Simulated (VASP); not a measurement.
Set up this calculation in VASP 6.6.1, as the native input.

```yaml
Task: single point
Functional: PBE
Potentials_or_basis: VASP PAW PBE potentials, release 64 (Ra_sv, F)
Cutoff: 600 eV
k_mesh: 7 × 7 × 7
Occupations: tetrahedron
Spin: non-collinear spin, zero start, spin-orbit coupling
Starting_moments: "[[0.0, 0.0, 0.0], [0.0, 0.0, 0.0], [0.0, 0.0, 0.0]] μB"
Dipole_correction: no
Further_INCAR_settings: ALGO = Normal; EDIFF = 1e-06; NBANDS = 37
```

The structure of RaF2 lies in POSCAR:

```
RaF2
1.0
    0.0000000000      3.2464472266      3.2464472266
    3.2464472266      0.0000000000      3.2464472266
    3.2464472266      3.2464472266      0.0000000000
Ra F
1 2
Direct
    0.0000000000      0.0000000000      0.0000000000
    0.7500000000      0.7500000000      0.7500000000
    0.2500000000      0.2500000000      0.2500000000
```

One way to write it, as run:

INCAR

```
PREC = Accurate ; ENCUT = 600
EDIFF = 1E-6 ; ISMEAR = -5
SIGMA = 0.1 ; LREAL = F
LASPH = T ; NELM = 200
ALGO = Normal ; ISIF = 2
LWAVE = F ; LCHARG = F
MAGMOM = 0 0 0 0 0 0 0 0 0 ; LORBIT = 11
LSORBIT = T ; GGA_COMPAT = F
LORBMOM = T ; GGA = PE
NBANDS = 37
```

KPOINTS

```
Automatic mesh
0
Gamma
  7 7 7
```

Potentials or basis: VASP PAW PBE potentials, release 64 (Ra_sv, F).

Command:

```console
$ cat potpaw_PBE.64/Ra_sv/POTCAR potpaw_PBE.64/F/POTCAR > POTCAR
$ mpirun -np 1 vasp_ncl > vasp.out
```

Results of the run:

```
Pressure                                              : -1.3 GPa
Net moment                                            : 0.00 μB per cell
Valence electrons inside the program's atomic spheres : Ra 7.65; F 6.08
```

Wall time 6.5 min on 1 thread of Intel Xeon 8259CL, on a shared host, peak memory 0.52 GiB.
